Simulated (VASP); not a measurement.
**Ge: single point with PBE**

The system is Ge.

```
Ge
1.0
     3.72533    0.00000    0.00000
     1.86266    3.22623    0.00000
     1.86266    1.07541    3.04172
Ge
2
Direct
  0.00000 0.00000 0.00000
  0.25000 0.25000 0.25000
```

```json
{
 "Program": "VASP 6.6.1",
 "Task": "single point",
 "Functional": "PBE",
 "Potentials or basis": "VASP PAW PBE potentials, release 64 (Ge_d)",
 "Cutoff": "500 eV",
 "k mesh": "6 × 6 × 6",
 "Occupations": "gaussian, width 0.01 eV",
 "Spin": "no spin polarisation",
 "Dipole correction": "no",
 "Further INCAR settings": "ALGO = Normal; EDIFF = 1e-06; NBANDS = 21"
}
```

- Pressure: 29.7 GPa
- Band gap on the k mesh: 0.33 eV (least direct gap 2.14 eV)

Levels at points of the mesh, in eV from the valence-band top:
```
           k point  band 11  band 12  band 13  band 14  band 15  band 16  band 17  band 18
(0.00, 0.00, 0.00)   -14.62     0.00     0.00     0.00     2.14     2.59     2.59     2.59
(0.50, 0.00, 0.00)   -11.94    -8.83    -1.78    -1.78     0.92     3.78     3.78     7.11
(0.50, 0.50, 0.00)    -9.85    -9.85    -3.93    -3.93     0.38     0.38    11.39    11.39
```

Run time: 11 s on 1 thread of Intel Xeon 8481C, on a shared host, peak memory 0.15 GiB.

Caveat: the cell stands under pressure. A k mesh can miss the band edges.
